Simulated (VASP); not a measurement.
HfO2:

```
Hf O
1.0
     0.00000    2.52918    2.52918
     2.52918    0.00000    2.52918
     2.52918    2.52918    0.00000
Hf O
1 2
Direct
  0.00000 0.00000 0.00000
  0.25000 0.25000 0.25000
  0.75000 0.75000 0.75000
```

Program: VASP 6.6.1. Alike in all runs: task single point; no spin polarisation; cell as given; smearing gaussian 0.01 eV.

Order these runs on this cell by their band gap on the k mesh, lowest first.
A. level LDA; potentials or basis VASP PAW LDA potentials, release 64 (Hf_pv, O); k mesh 6 × 6 × 6; cutoff (eV) 600
B. level PBE; potentials or basis VASP PAW PBE potentials, release 64 (Hf_pv, O); k mesh 10 × 10 × 10; cutoff (eV) 600
C. level r2SCAN; potentials or basis VASP PAW PBE potentials, release 64 (Hf_pv, O); k mesh 4 × 4 × 4; cutoff (eV) 660

A (3.61 eV), B (3.82 eV), C (4.32 eV).

Caveats: some runs use coarse meshes; spin-orbit coupling is left out, which moves the levels of the heavy elements.

A k mesh can miss the band edges.

Wall time of the runs with 3 atoms in the input: LDA single point, 6.2 s; PBE single point, 18 s; r2SCAN single point, 22 s. They ran on one MPI rank of Intel Xeon 6975P-C (Granite Rapids). Each time covers all that its run computed. The hosts were shared with other jobs, which can slow a run.
